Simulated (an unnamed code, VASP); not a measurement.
## Two plane-wave programs on Br

The input INCAR:

```
PREC = Accurate
ENCUT = 600
EDIFF = 1E-6
ISMEAR = 0
SIGMA = 0.1
LREAL = False
LASPH = True
NELM = 80
ALGO = Normal
ISIF = 3
LWAVE = False
LCHARG = False
GGA = PE
IBRION = 2
NSW = 90
EDIFFG = -0.04
```

The input KPOINTS:

```
regular mesh
0
Gamma
  6 6 4
```

Contents of POSCAR:

```
Br
1.0
    3.8768777200      0.0000000000      0.0000000000
   -1.9384388600      3.3574746000      0.0000000000
    0.0000000000      0.0000000000      4.2452435700
Br
3
Direct
    0.0000000000      0.5000000000      0.3333333300
    0.5000000000      0.5000000000      0.6666666700
    0.5000000000      0.0000000000      0.0000000000
```

Input for the unnamed code:

```yaml
crystal:
  lattice:
    - [3.87687772, 0.0, 0.0]
    - [-1.93843886, 3.3574746, 0.0]
    - [0.0, 0.0, 4.24524357]
  atoms:
    - { symbol: Br, position: [0.0, 0.5, 0.33333333] }
    - { symbol: Br, position: [0.5, 0.5, 0.66666667] }
    - { symbol: Br, position: [0.5, 0.0, 0.0] }
basis:
  ecutwfc: 420
kpoints:
  mp_grid: { grid: [6, 6, 4] }
hamiltonian:
  xc: pbe
scf:
  occupations: { method: gaussian, width: 0.1 }
  lower_state_search: "off"
output:
  forces: true
  stress: true
  eigenvalues: true
relax:
  adjacent_minimum: "off"
  f_tol: 0.04
  max_steps: 70
  cell: { stress_tol: 0.4 }
```

Alike in both runs: task relaxation of cell and atoms; functional PBE; k mesh 6 × 6 × 4; occupations gaussian, width 0.1 eV; no spin polarisation.

```csv
,VASP,unnamed code
version,VASP 6.6.1,unnamed code
potentials or method,"VASP PAW PBE potentials, release 64 (Br), cutoff 600 eV","scalar-relativistic, plane waves, PAW"
valence electrons in the cell,21,21
```

The unnamed code gave:

* gap on the k mesh at the Fermi level, each at its own relaxed structure (eV): none
* relaxed volume (Å³/atom): 30.96
* relaxed cell length with the largest relative difference (Å): 4.076

**Question.** Which values does VASP return?

**Answer.** gap on the k mesh at the Fermi level, each at its own relaxed structure (eV): none; relaxed volume (Å³/atom): 30.56; relaxed cell length with the largest relative difference (Å): 4.040.

A gap of «none» marks a metal or a gap that the smearing closes.

The k mesh is coarse, so the values compare programs but aren't converged. Noted on VASP's run: the volume moved by over 15 %.

Time and hardware:

- unnamed code: 29 s of wall time on 1 thread of an Intel Xeon at 2.7 GHz, started by `dft run input.yaml --threads 1 --pin off --max-ram 2560MiB --backend cpu --events-out ev --progress --plain --runs-dir out`.

Each time is that of a single run on a host shared with other jobs, which can slow it. The unnamed code's time covers its whole relaxation, of 14 steps. The unnamed code was a development build.
